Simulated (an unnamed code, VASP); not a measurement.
Two plane-wave programs on HfN

```xyz
2
Lattice="0.0000 2.2930 2.2930 2.2508 0.0422 2.2508 2.2508 2.2508 0.0422" Properties=species:S:1:pos:R:3 pbc="T T T"
Hf    0.0000    0.0000    0.0000
N     2.2508    2.2930    2.2930
```

Change from the starting cell: strain +0.0375 x Voigt [0, 0, 0, 1, 0, 0], atoms carried along.

Alike in both runs: task single point; functional PBEsol; k mesh 22 × 22 × 22; occupations gaussian, width 0.15 eV; no spin polarisation.

```csv
,VASP,unnamed code
version,VASP 6.6.1,unnamed code
potentials or method,"VASP PAW PBE potentials, release 64 (Hf_pv, N)","scalar-relativistic, plane waves, PAW"
plane-wave cutoff (eV),520,420
valence electrons in the cell,15,31
```

```tsv
	VASP	unnamed code	unnamed code less VASP
gap on the k mesh at the Fermi level (eV)	none	none	-
pressure (GPa)	-2.0	0.1	+2.18
traceless stress, the component that is largest in VASP (GPa)	-4.74	-4.67	+0.068
```

VASP's potentials were made for PBE, not for PBEsol. A gap of «none» marks a metal or a gap that the smearing closes. VASP's potentials hold 15 valence electrons a cell and the unnamed code's 31, so a difference there can come from the potentials and not from the codes.

Spin-orbit coupling is off throughout.

Time and hardware:

- unnamed code: 90 s of wall time on 1 thread of an Intel Xeon at 2.5 GHz (Skylake/Cascade Lake), started by `dft run input.yaml --threads 1 --pin off --max-ram 2560MiB --backend cpu --events-out ev --progress --plain --runs-dir out`.

Each run was timed once on a shared host, so it is rough. A run may also have computed things that aren't shown. The unnamed code was a development build.
